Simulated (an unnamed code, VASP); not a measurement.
# Be in VASP and in the unnamed code

```
Be
1.0
     3.86566    0.00000    0.00000
     0.00000    3.86566    0.00000
     0.00000    0.00000    2.21677
Be
4
Direct
  0.30307 0.30307 0.00000
  0.69693 0.69693 0.00000
  0.19693 0.80307 0.50000
  0.80307 0.19693 0.50000
```

Alike in both runs: task single point; functional PBE; k mesh 12 × 12 × 18; occupations gaussian, width 0.1 eV; no spin polarisation.

|  | VASP | unnamed code |
| --- | --- | --- |
| version | VASP 6.6.1 | unnamed code |
| potentials or method | VASP PAW PBE potentials, release 64 (Be) | scalar-relativistic, plane waves, PAW |
| plane-wave cutoff (eV) | 520 | 420 |
| valence electrons in the cell | 8 | 8 |

```tsv
	VASP	unnamed code	unnamed code less VASP
gap on the k mesh at the Fermi level (eV)	none	none	-
pressure (GPa)	-2.9	-3.0	-0.13
traceless stress, the component that is largest in VASP (GPa)	8.68	8.68	-0.008
rms of the force components (eV/Å)	0.029	0.027	-0.0012
```

Atom by atom the forces differ by 0.001 eV/Å (rms over components). A gap of «none» marks a metal or a gap that the smearing closes.

Run times:

|  | VASP | unnamed code |
| --- | --- | --- |
| wall time | not given | 13 s |
| run on | 1 core | 1 thread |
| processor | Intel Xeon Platinum 8259CL (Skylake/Cascade Lake) | not recorded |
| launch command | `mpirun -np 1 vasp_std > vasp.out` | `dft run input.yaml --threads 1 --pin off --max-ram 1331MiB --backend cpu --events-out ev --progress --plain --runs-dir out` |

Each run was timed once on a shared host, so it is rough. A run may also have computed things that aren't shown. The unnamed code was a development build.
